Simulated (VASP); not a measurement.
A run of VASP 6.6.1:

The input INCAR:

```
SYSTEM = MoS2
PREC = Accurate
ENCUT = 400
EDIFF = 1E-6
ISMEAR = 0
SIGMA = 0.02
LREAL = .FALSE.
LASPH = .TRUE.
NELM = 120
ALGO = Normal
ISIF = 2
LWAVE = .FALSE.
LCHARG = .FALSE.
LDIPOL = .TRUE.
IDIPOL = 3
DIPOL = 0.5 0.5 0.500
GGA = PE
IVDW = 12
NBANDS = 20
GGA_COMPAT = .FALSE.
NELMDL = -8
```

Contents of KPOINTS:

```
regular mesh
0
G
  12 12 1
  0 0 0
```

File POSCAR:

```
MoS2
1.0
    3.1847432550      0.0000000000      0.0000000000
   -1.5923716280      2.7580685640      0.0000000000
    0.0000000000      0.0000000000     26.2508232100
S Mo
2 1
Direct
    0.3333333333      0.6666666667      0.4404702173
    0.3333333333      0.6666666667      0.5595297827
    0.6666666667      0.3333333333      0.5000000000
```

Potentials or basis: VASP PAW PBE potentials, release 64 (S, Mo_sv).

Launch:

```sh
$ cat potpaw_PBE.64/S/POTCAR potpaw_PBE.64/Mo_sv/POTCAR > POTCAR
$ mpirun -np 1 vasp_std > vasp.out
```

Hardware: 1 thread of Intel Xeon 8481C, on a shared host.

Q: Estimate the wall time of this run.

A: It took 2.6 min on 1 thread of Intel Xeon 8481C (shared host), peak memory 0.3 GiB. Counts: scf iterations 25, k points 19.
